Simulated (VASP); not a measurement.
**InSb: single point with PBE+D3(BJ)**

InSb, a slab with vacuum:

```
CELL_PARAMETERS angstrom
4.64532 0.00000 0.00000
-2.32266 4.02297 0.00000
0.00000 0.00000 19.04912
ATOMIC_POSITIONS crystal
In 0.33333 0.66667 0.27689
In 0.22222 0.77778 0.50129
Sb 0.66667 0.33333 0.23623
Sb 0.55556 0.44444 0.46063
```

This cell differs from its parent crystal: layers slid over each other.

| Property | Result |
| --- | --- |
| Program | VASP 6.6.1 |
| Task | single point |
| Functional | PBE |
| Dispersion | D3(BJ) |
| Potentials or basis | VASP PAW PBE potentials, release 64 (In_d, Sb) |
| Cutoff | 400 eV |
| k mesh | 6 × 6 × 1 |
| Occupations | gaussian, width 0.05 eV |
| Spin | no spin polarisation |
| Dipole correction | yes |
| Further INCAR settings | ALGO = Normal; EDIFF = 1e-06; NBANDS = 26; NELMDL = -8 |

- Largest force: 0.376 eV/Å
- Band gap on the k mesh: 0.19 eV (least direct gap 0.29 eV)
- Dispersion energy per atom: -0.204 eV

Forces in eV/Å, atoms in the order of the input:
```
In   0.008 -0.005  0.221
In   0.091 -0.053  0.116
Sb   0.152 -0.088 -0.098
Sb  -0.252  0.145 -0.239
```

Levels at points of the mesh, in eV from the valence-band top:
```tsv
k point	band 16	band 17	band 18	band 19	band 20	band 21
(0.00, 0.00, 0.00)	-0.64	-0.10	-0.10	0.19	0.64	2.27
(0.50, 0.00, 0.00)	-1.55	-1.24	-0.37	0.67	1.13	1.81
(0.50, 0.50, 0.00)	-1.42	-1.24	-0.48	0.30	1.39	1.87
```

Run time: 5.6 min on 1 thread of Intel Xeon 8259CL, on a shared host, peak memory 0.37 GiB.

Caveat: the cell differs from its parent crystal (layers slid over each other); spin-orbit coupling is left out, which moves the levels of the heavy elements.
